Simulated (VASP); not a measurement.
# Ho3F2 (P-3m1) in VASP: a series of runs

Ho3F2 is run at these levels: PBE; tasks: single point, relaxation of cell and atoms.

All numbers are computed with VASP 6.6.1; they aren't measurements. Logs are shortened: lines on timing, memory, paths and dates and some standing lists are left out, and cuts for length are marked.

### 1 The cell of the first run

The structure is trigonal, space group P-3m1 (No. 164). Conventional cell: a = 4.403 Å, b = 4.403 Å, c = 5.316 Å, α = 90.00°, β = 90.00°, γ = 120.00°. Within 3.5 Å of Ho (site symmetry -3m) lie 6 F at 2.65 Å and 6 Ho at 3.23 Å. Ho (site symmetry 3m) has 5 F at 2.59 to 2.84 Å and 6 Ho at 2.87 to 3.23 Å within 3.4 Å. F (site symmetry 3m) has 8 Ho at 2.59 to 2.84 Å and 3 F at 2.94 Å within 3.4 Å.

The cell was generated, and may not be a known phase.

### 2 Single point, PBE

File INCAR:

```
  PREC = Accurate
  ENCUT = 600
  EDIFF = 1E-6
  ISMEAR = 0
  SIGMA = 0.1
  LREAL = False
  LASPH = True
  NELM = 200
  ALGO = Normal
  ISIF = 2
  LWAVE = False
  LCHARG = False
  GGA = PE
  NBANDS = 28
  GGA_COMPAT = False
  LMAXMIX = 6
```

File KPOINTS:

```
regular mesh
0
Gamma
  6 6 4
```

File POSCAR:

```
Ho3F2
1.0
    4.4028118000      0.0000000000      0.0000000000
   -2.2014059000      3.8129468600      0.0000000000
    0.0000000000      0.0000000000      5.3159872700
Ho F
3 2
Direct
    0.0000000000      0.0000000000      0.0000000000
    0.3333333300      0.6666666700      0.6250000000
    0.6666666700      0.3333333300      0.3750000000
    0.3333333300      0.6666666700      0.1380000000
    0.6666666700      0.3333333300      0.8620000000
```

Potentials or basis: VASP PAW PBE potentials, release 64 (Ho_3, F), 4f in core.

The run is started by

```bash
> cat potpaw_PBE.64/Ho_3/POTCAR potpaw_PBE.64/F/POTCAR > POTCAR
> mpirun -np 1 vasp_std > vasp.out
```

OUTCAR:

```text
PREC = Accurate
   ENCUT = 600
   EDIFF = 1E-6
   ISMEAR = 0
   LREAL = False
   LASPH = True
   NELM = 200
   ISIF = 2
   GGA = PE

 ion  position               nearest neighbor table
   1  0.000  0.000  0.000-   4 2.65   5 2.65   4 2.65   5 2.65   5 2.65   4 2.65   2 3.23   3 3.23
                             2 3.23   3 3.23   2 3.23   3 3.23
   2  0.333  0.667  0.625-   4 2.59   4 2.73   5 2.84   5 2.84   5 2.84   3 2.87   3 2.87   3 2.87
                             1 3.23   1 3.23   1 3.23
   3  0.667  0.333  0.375-   5 2.59   5 2.73   4 2.84   4 2.84   4 2.84   2 2.87   2 2.87   2 2.87
                             1 3.23   1 3.23   1 3.23
   4  0.333  0.667  0.138-   2 2.59   1 2.65   1 2.65   1 2.65   2 2.73   3 2.84   3 2.84   3 2.84

   5  0.667  0.333  0.862-   3 2.59   1 2.65   1 2.65   1 2.65   3 2.73   2 2.84   2 2.84   2 2.84

  LATTYP: Found a hexagonal cell.
 ALAT       =     4.4028118000
 C/A-ratio  =     1.2074073368

  Lattice vectors:

 A1 = (   4.4028118000,   0.0000000000,   0.0000000000)
 A2 = (  -2.2014059000,   3.8129468600,   0.0000000000)
 A3 = (   0.0000000000,   0.0000000000,   5.3159872700)

Analysis of symmetry for initial positions (statically):
=====================================================================
 Subroutine PRICEL returns:
 Original cell was already a primitive cell.

 Routine SETGRP: Setting up the symmetry group for a
 hexagonal supercell.

 Subroutine GETGRP returns: Found 12 space group operations
 (whereof 12 operations were pure point group operations)
 out of a pool of 24 trial point group operations.

The static configuration has the point symmetry D_3d.

Analysis of symmetry for dynamics (positions and initial velocities):
=====================================================================
 Subroutine PRICEL returns:
 Original cell was already a primitive cell.

 Routine SETGRP: Setting up the symmetry group for a
 hexagonal supercell.

 Subroutine GETGRP returns: Found 12 space group operations
 (whereof 12 operations were pure point group operations)
 out of a pool of 24 trial point group operations.

The dynamic configuration has the point symmetry D_3d.

 Subroutine INISYM returns: Found 12 space group operations
 (whereof 12 operations are pure point group operations),
 and found     1 'primitive' translations

----------------------------------------------------------------------------------------

                                     Primitive cell

  volume of cell :      89.2431

  direct lattice vectors                    reciprocal lattice vectors
     4.402811800  0.000000000  0.000000000     0.227127582  0.131132171  0.000000000
    -2.201405900  3.812946860  0.000000000     0.000000000  0.262264342  0.000000000
     0.000000000  0.000000000  5.315987270     0.000000000  0.000000000  0.188111812

  length of vectors
     4.402811800  4.402811794  5.315987270     0.262264342  0.262264342  0.188111812

  position of ions in fractional coordinates (direct lattice)
     0.000000000  0.000000000  0.000000000
     0.333333330  0.666666670  0.625000000
     0.666666670  0.333333330  0.375000000
     0.333333330  0.666666670  0.138000000
     0.666666670  0.333333330  0.862000000

  ion indices of the primitive-cell ions
   primitive index   ion index
                 1           1
                 2           2
                 3           3
                 4           4
                 5           5

----------------------------------------------------------------------------------------

 KPOINTS: regular mesh

Automatic generation of k-mesh.
 Grid dimensions read from file:
 generate k-points for:    6    6    4

 Generating k-lattice:

  Cartesian coordinates                     Fractional coordinates (reciprocal lattice)
     0.037854597  0.021855362  0.000000000     0.166666667  0.000000000  0.000000000
     0.000000000  0.043710724  0.000000000     0.000000000  0.166666667  0.000000000
     0.000000000  0.000000000  0.047027953     0.000000000  0.000000000  0.250000000

  Length of vectors
     0.043710724  0.043710724  0.047027953

  Shift w.r.t. Gamma in fractional coordinates (k-lattice)
     0.000000000  0.000000000  0.000000000

 Subroutine IBZKPT returns following result:
 ===========================================

 Found     24 irreducible k-points:

 Following reciprocal coordinates:
            Coordinates               Weight
  0.000000  0.000000  0.000000      1.000000
  0.166667 -0.000000  0.000000      6.000000
  0.333333  0.000000  0.000000      6.000000
  0.500000  0.000000  0.000000      3.000000
  0.166667  0.166667  0.000000      6.000000
  0.333333  0.166667  0.000000     12.000000
[... 16 lines left out ...]
  0.333333  0.166667  0.500000     12.000000
  0.333333  0.333333  0.500000      2.000000
   k-points           NKPTS =     24   k-points in BZ     NKDIM =     24   number of bands    NBANDS=     28
   number of dos      NEDOS =    301   number of ions     NIONS =      5
   total plane-waves  NPLWV =  54432
   dimension x,y,z NGX =    36 NGY =   36 NGZ =   42
   dimension x,y,z NGXF=    72 NGYF=   72 NGZF=   84
   ions per type =               3   2
   NGX,Y,Z   is equivalent  to a cutoff of  13.59, 13.59, 13.13 a.u.
   NGXF,Y,Z  is equivalent  to a cutoff of  27.19, 27.19, 26.27 a.u.
 SYSTEM =  unknown system
   PREC   = accura    normal or accurate (medium, high low for compatibility)
   ISTART =      0    job   : 0-new  1-cont  2-samecut
   ICHARG =      2    charge: 1-file 2-atom 10-const
   ISPIN  =      1    spin polarized calculation?
   LNONCOLLINEAR =      F non collinear calculations
   LSORBIT =      F    spin-orbit coupling
   LASPH  =      T    aspherical Exc in radial PAW
   ENCUT  =  600.0 eV  44.10 Ry    6.64 a.u.   8.79  8.79 10.62*2*pi/ulx,y,z
   NELM   =    200;   NELMIN=  2; NELMDL= -5     # of ELM steps
   EDIFF  = 0.1E-05   stopping-criterion for ELM
   LREAL  =      F    real-space projection
   EDIFFG = 0.1E-04   stopping-criterion for IOM
   NSW    =      0    number of steps for IOM
   IBRION =     -1    ionic relax: 0-MD 1-quasi-New 2-CG
   NFREE  =      0    steps in history (QN), initial steepest desc. (CG)
   ISIF   =      2    stress and relaxation
   ISYM   =      2    0-nonsym 1-usesym 2-fastsym
   POTIM  = 0.5000    time-step for ionic-motion
   TEBEG  =    0.0;   TEEND  =   0.0 temperature during run
   PSTRESS=    0.0 pullay stress
   NELECT =      41.0000    total number of electrons
   NUPDOWN=      -1.0000    fix difference up-down
   EMIN   =  10.00;   EMAX   =-10.00  energy-range for DOS
   EFERMI =   0.00;   METHOD = LEGACY
   ISMEAR =     0;   SIGMA  =   0.10  broadening in eV -4-tet -1-fermi 0-gaus
   EFERMI_NEDOS =   21; number of points for ismear=-14 and -15
   IALGO  =     38    algorithm
   IMIX   =      4    mixing-type and parameters
     AMIX     =   0.40;   BMIX     =  1.00
     AMIX_MAG =   1.60;   BMIX_MAG =  1.00
  volume/ion in A,a.u.               =      17.85       120.45
  Fermi-wavevector in a.u.,A,eV,Ry     =   1.263217  2.387133 21.711039  1.595716
  Thomas-Fermi vector in A             =   2.396585
   LORBIT       =      0    0 simple, 1 ext, 2 COOP (PROOUT), +10 PAW based schemes
   GGA     = PE    functional components
   LHFCALC =     F    Hartree Fock is set to
   AEXX    =    0.0000 exact exchange contribution
   IVDW    =     0    specifies the selected vdW correction
   LEPSILON=     F    determine dielectric tensor
   LRPA    =     F    only Hartree local field effects (RPA)
 non-spin polarized calculation
 Gauss-broadening in eV      SIGMA  =   0.10
  energy-cutoff  :      600.00
  volume of cell :       89.24
 maximum number of plane-waves:      3015
 NGX is ok and might be reduce to    36
   NGX = 17   NGY = 17   NGZ = 21

 number of electron      40.9999996 magnetization

 Free energy of the ion-electron system (eV)
  ---------------------------------------------------
  ext. energy  EPLUGINS =         0.00000000
  ---------------------------------------------------
  free energy    TOTEN  =       -22.03483131 eV

  energy without entropy =      -22.01765562  energy(sigma->0) =      -22.02624346

 E-fermi :   5.1102     XC(G=0): -10.8787

 val. band max:        5.0344751184   @ k =   0.3333   0.0000   0.0000
 cond. band min:       5.1403133546   @ k =   0.3333   0.0000   0.0000
 fundamental gap:      0.1058382362
 Fermi energy:         5.1102236328

 k-point     1 :       0.0000    0.0000    0.0000
  band No.  band energies     occupation
      1     -21.3674      2.00000
      2     -21.2089      2.00000
      3     -19.8473      2.00000
      4     -19.8473      2.00000
      5     -19.5797      2.00000
      6     -19.5797      2.00000
[... 20 lines left out ...]
     27       8.8535      0.00000
     28       8.9346      0.00000

 k-point     2 :       0.1667   -0.0000    0.0000
  band No.  band energies     occupation
      1     -21.4360      2.00000
      2     -21.2252      2.00000
      3     -19.9030      2.00000
      4     -19.8477      2.00000
      5     -19.6616      2.00000
      6     -19.5523      2.00000
[... 20 lines left out ...]
     27       8.0176      0.00000
     28       8.1752      0.00000

 k-point     3 :       0.3333    0.0000    0.0000
  band No.  band energies     occupation
      1     -21.5565      2.00000
      2     -21.2502      2.00000
      3     -19.9905      2.00000
      4     -19.8536      2.00000
      5     -19.7422      2.00000
      6     -19.5201      2.00000
[... 20 lines left out ...]
     27       8.3638      0.00000
     28       8.4433      0.00000

 k-point     4 :       0.5000    0.0000    0.0000
  band No.  band energies     occupation
      1     -21.6114      2.00000
      2     -21.2564      2.00000
      3     -20.0278      2.00000
      4     -19.8977      2.00000
      5     -19.7255      2.00000
      6     -19.5098      2.00000
[... 578 lines left out ...]
     27       8.3248      0.00000
     28       8.7628      0.00000

 k-point    23 :       0.3333    0.1667    0.5000
  band No.  band energies     occupation
      1     -21.7520      2.00000
      2     -21.4291      2.00000
      3     -19.8880      2.00000
      4     -19.7793      2.00000
      5     -19.5660      2.00000
      6     -19.4976      2.00000
[... 20 lines left out ...]
     27       7.5879      0.00000
     28       8.2385      0.00000

 k-point    24 :       0.3333    0.3333    0.5000
  band No.  band energies     occupation
      1     -21.6285      2.00000
      2     -21.6285      2.00000
      3     -19.9632      2.00000
      4     -19.6210      2.00000
      5     -19.6210      2.00000
      6     -19.4449      2.00000
[... 20 lines left out ...]
     27       7.8345      0.00000
     28       7.8498      0.00000

------------------------ aborting loop because EDIFF is reached ----------------------------------------

  FORCE on cell =-STRESS in cart. coord.  units (eV):
  Direction    XX          YY          ZZ          XY          YZ          ZX
  --------------------------------------------------------------------------------------
  -------------------------------------------------------------------------------------
  Total        5.6207805      5.6207805      2.4813322      0.0000000      0.0000000      0.0000000
  in kB      100.9095808    100.9095805     44.5472286      0.0000000      0.0000000      0.0000000
  external PRESSURE =      82.1221300 kB  Pullay stress =       0.0000000 kB

 VOLUME and BASIS-vectors are now :
 -----------------------------------------------------------------------------
  energy-cutoff  :      600.00
  volume of cell :       89.24
      direct lattice vectors                 reciprocal lattice vectors
     4.402811800  0.000000000  0.000000000     0.227127582  0.131132171  0.000000000
    -2.201405900  3.812946860  0.000000000     0.000000000  0.262264342  0.000000000
     0.000000000  0.000000000  5.315987270     0.000000000  0.000000000  0.188111812

 POSITION                                       TOTAL-FORCE (eV/Angst)
 -----------------------------------------------------------------------------------
      0.00000      0.00000      0.00000         0.000000      0.000000      0.000000
     -0.00000      2.54196      3.32249         0.000000     -0.000000      0.980026
      2.20141      1.27098      1.99350         0.000000      0.000000     -0.980026
     -0.00000      2.54196      0.73361        -0.000000      0.000000     -0.926768
      2.20141      1.27098      4.58238         0.000000      0.000000      0.926768
 -----------------------------------------------------------------------------------
    total drift:                                0.000000      0.000000      0.000000

  FREE ENERGIE OF THE ION-ELECTRON SYSTEM (eV)
  ---------------------------------------------------
  free  energy   TOTEN  =       -22.0348313053 eV

  energy  without entropy=      -22.0176556189  energy(sigma->0) =      -22.02624346
```

Run time: 78 s. Hardware: 1 thread of AMD EPYC 7R13 (Zen 3), shared host; peak memory 0.22 GiB.

What came out:

| Item | Value |
| --- | --- |
| Free energy | -22.0348 eV |
| Pressure | 8.2 GPa |
| Largest force | 0.980 eV/Å |
| Band gap on the k mesh | zero (an odd number of electrons rules out a gap without spin polarisation) |

Forces in eV/Å, atoms in the order of the input:
```
Ho   0.000  0.000  0.000
Ho   0.000  0.000  0.980
Ho   0.000  0.000 -0.980
F    0.000  0.000 -0.927
F    0.000  0.000  0.927
```

Caveat: the stress differs along the axes, from 4 to 10 GPa; spin-orbit coupling is left out, which moves the levels of the heavy elements; the 4f electrons are frozen in the core, so they carry no moment and show no levels; an odd number of electrons without spin polarisation forces a metal; a magnetic or distorted state may lie lower; the run has no spin polarisation.

### 3 Single point, PBE

This run uses another cell than the first one, of 22.56 Å³/atom.

File INCAR:

```
ALGO     = Normal         # electronic algorithm
EDIFF    = 1E-6           # SCF threshold, eV
ENCUT    = 600            # plane-wave cutoff, eV
GGA      = PE             # functional
GGA_COMPAT= F            
ISIF     = 2              # what is computed and relaxed
ISMEAR   = 0              # smearing method
LASPH    = T              # aspherical terms in the spheres
LCHARG   = F              # write CHGCAR
LMAXMIX  = 6              # l up to which the mixer works
LREAL    = F              # projectors in reciprocal space
LWAVE    = F              # write WAVECAR
NBANDS   = 28             # bands
NELM     = 200            # most SCF steps
PREC     = Accurate       # precision mode
SIGMA    = 0.1            # smearing width, eV
```

File KPOINTS:

```
k-points
0
Gamma
  6 6 4
```

File POSCAR:

```
Ho3F2
1.0
    3.7942618574      0.0000000000      0.0000000000
   -1.8971309287      3.2859271571      0.0000000000
    0.0000000000      0.0000000000      9.0468221881
Ho F
3 2
Direct
    0.0000000000      0.0000000000      0.0000000000
    0.3333333333      0.6666666667      0.6588787161
    0.6666666667      0.3333333333      0.3411212839
    0.3333333333      0.6666666667     -0.0709817802
    0.6666666667      0.3333333333      1.0709817802
```

Potentials or basis: VASP PAW PBE potentials, release 64 (Ho_3, F), 4f in core.

The run is started by

```bash
> cat potpaw_PBE.64/Ho_3/POTCAR potpaw_PBE.64/F/POTCAR > POTCAR
> mpirun -np 1 vasp_std > vasp.out
```

It took 91 s on 1 thread of AMD EPYC 7R13 (Zen 3), shared host; peak memory 0.25 GiB.

It converged, with:

```
Free energy            : -27.1505 eV
Pressure               : 0.7 GPa
Largest force          : 0.035 eV/Å
Band gap on the k mesh : zero (an odd number of electrons rules out a gap without spin polarisation)
```

Forces on the atoms (eV/Å):
```
Ho   0.000  0.000  0.000
Ho   0.000  0.000 -0.032
Ho   0.000  0.000  0.032
F    0.000  0.000 -0.035
F    0.000  0.000  0.035
```

Stress tensor (GPa, compression positive):
```
0.71 0.00 0.00
0.00 0.71 0.00
0.00 0.00 0.57
```

Levels at points of the mesh, in eV from the Fermi level:
```csv
k point,band 17,band 18,band 19,band 20,band 21,band 22,band 23,band 24
"(0.00, 0.00, 0.00)",-7.93,-4.37,-2.65,-0.53,1.25,1.25,1.69,1.69
"(0.50, 0.00, 0.00)",-8.05,-1.45,-1.35,-1.09,-0.17,0.35,1.49,1.59
"(0.00, 0.00, 0.50)",-7.93,-4.06,-3.24,0.31,0.85,1.28,1.28,1.84
"(0.50, 0.00, 0.50)",-8.06,-1.65,-1.24,-0.78,-0.34,0.56,0.85,1.48
```

Caveat: spin-orbit coupling is left out, which moves the levels of the heavy elements; the 4f electrons are frozen in the core, so they carry no moment and show no levels; an odd number of electrons without spin polarisation forces a metal; a magnetic or distorted state may lie lower; the run has no spin polarisation.

(Part 1 of 2 ends here.)

The gap in the log of VASP goes by the Fermi energy; the results here count the filled bands.